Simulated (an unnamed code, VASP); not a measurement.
# TiN: VASP beside the unnamed code

```xyz
16
Lattice="0.0000 6.2656 0.0000 -5.4262 -3.1328 0.0000 0.0000 0.0000 25.4309" Properties=species:S:1:pos:R:3 pbc="T T T"
Ti   -5.4262   -3.1328   16.1838
Ti   -2.7400   -1.7397   15.6611
Ti   -5.5629    0.1099   15.6611
Ti   -2.5496    1.6298   15.6611
Ti   -0.9450    1.6982   18.3094
Ti   -3.6175    0.0000   18.1631
Ti   -0.9982    4.5981   18.3094
Ti   -3.4830    3.1021   18.3094
N    -1.9502   -0.0617   16.5314
N    -4.5045   -1.4131   16.5314
N    -1.8087    3.1328   16.9262
N    -4.3977    1.4747   16.5314
N    -2.7092    1.5206   19.0173
N     0.0377    3.1591   19.0173
N    -2.7547   -1.5469   19.0173
N     0.0000    0.0000   18.4561
```

Alike in both runs: task single point; functional PBE; dispersion D3(BJ); k mesh 6 × 6 × 1; occupations methfessel-paxton of order 1, width 0.1 eV; no spin polarisation.

|  | VASP | unnamed code |
| --- | --- | --- |
| version | VASP 6.6.1 | unnamed code |
| potentials or method | VASP PAW PBE potentials, release 64 (Ti_sv, N) | scalar-relativistic, plane waves, PAW |
| plane-wave cutoff (eV) | 520 | 420 |
| valence electrons in the cell | 136 | 136 |

```tsv
	VASP	unnamed code	unnamed code less VASP
gap on the k mesh at the Fermi level (eV)	none	none	-
rms of the force components (eV/Å)	0.520	0.527	+0.0077
```

A gap of «none» marks a metal or a gap that the smearing closes.

Run times:

|  | VASP | unnamed code |
| --- | --- | --- |
| wall time | not given | 3.5 s |
| run on | 1 core | 4 threads |
| processor | virtual AMD Turin | AMD EPYC 7R13 (Zen 3) |
| GPUs | none | 1 NVIDIA H100 GPU |
| launch command | `mpirun -np 1 vasp_std > vasp.out` | not recorded |

Each run was timed once on a shared host, so it is rough. A time includes anything else that the run computed. The unnamed code was a development build.
